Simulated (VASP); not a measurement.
The system is TaC.

```xyz
2
Lattice="0.0000 2.2270 2.2270 2.2270 0.0000 2.2270 2.2270 2.2270 0.0000" Properties=species:S:1:pos:R:3 pbc="T T T"
Ta    0.0000    0.0000    0.0000
C     2.2270    2.2270    2.2270
```

```yaml
Program: VASP 6.6.1
Task: relaxation of cell and atoms
Functional: LDA
Potentials_or_basis: VASP PAW LDA potentials, release 64 (Ta_pv, C)
Cutoff: 600 eV
k_mesh: 8 × 8 × 8
Occupations: gaussian, width 0.1 eV
Spin: no spin polarisation
```

At the start: pressure -7.6 GPa; volume 11.04 Å³/atom.

Problem. How do energy, volume and symmetry change on relaxing?

Solution. Over 3 steps the energy falls by 5.9 meV/atom and the volume is 10.81 Å³/atom (-2.2 %); space group Fm-3m (No. 225, to 0.1 Å) before and after.

The path:
```csv
step,energy change (eV),largest force (eV/Å),pressure (GPa),volume (Å³)
1,0.0000,0.0000,-7.59,22.09
2,0.0629,0.0000,21.88,20.46
3,-0.0117,0.0000,-0.16,21.61
```

Final structure:
```xyz
2
Lattice="0.0000 2.2109 2.2109 2.2109 0.0000 2.2109 2.2109 2.2109 0.0000" Properties=species:S:1:pos:R:3 pbc="T T T"
Ta    0.0000    0.0000    0.0000
C     2.2109    2.2109    2.2109
```

Caveat: an odd number of electrons without spin polarisation forces a metal; a magnetic or distorted state may lie lower.

Timing: the LDA cell relaxation behind this (2 atoms in its input) took 72 s of wall time on one MPI rank of Intel Xeon 8259CL. The command was `mpirun -np 1 vasp_std > vasp.out`. The host was shared with other jobs, which can slow a run.
